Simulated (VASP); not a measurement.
A run of VASP 6.6.1 is set up as follows.

INCAR

```
PREC     = Accurate       # precision mode
ENCUT    = 400            # plane-wave cutoff, eV
EDIFF    = 1E-6           # SCF threshold, eV
ISMEAR   = 0              # smearing method
SIGMA    = 0.1            # smearing width, eV
LREAL    = False          # projectors in reciprocal space
LASPH    = True           # aspherical terms in the spheres
NELM     = 120            # most SCF steps
ALGO     = Normal         # electronic algorithm
ISIF     = 2              # what is computed and relaxed
LWAVE    = False          # write WAVECAR
LCHARG   = False          # write CHGCAR
GGA      = PE             # functional
NBANDS   = 10             # bands
GGA_COMPAT= False
```

The input KPOINTS:

```
Automatic mesh
0
Gamma
  4 4 4
```

POSCAR

```
K
1.0
    4.4782351004     -4.5822845957      0.0000000000
    4.4782351004      4.5822845957      0.0000000000
   -2.0781050948      0.0000000000      6.3961029177
K
1
Direct
    0.9781835000      0.9781835000      0.1119920900
```

Potentials or basis: VASP PAW PBE potentials, release 64 (K_sv).

Run with:

```bash
$ cat potpaw_PBE.64/K_sv/POTCAR > POTCAR
$ mpirun -np 1 vasp_std > vasp.out
```

Q: What does it give for the band gap on the k mesh?

A: Zero (an odd number of electrons rules out a gap without spin polarisation).

Q: Predict the pressure.

A: -0.3 GPa.

Stress tensor (GPa, compression positive):
```
-0.37  0.00  0.02
 0.00 -0.35  0.00
 0.02  0.00 -0.26
```

The PBE single point behind this took 32 s on one MPI rank of Intel Xeon Platinum 8375C (Ice Lake). The host was shared, so the time is rough.
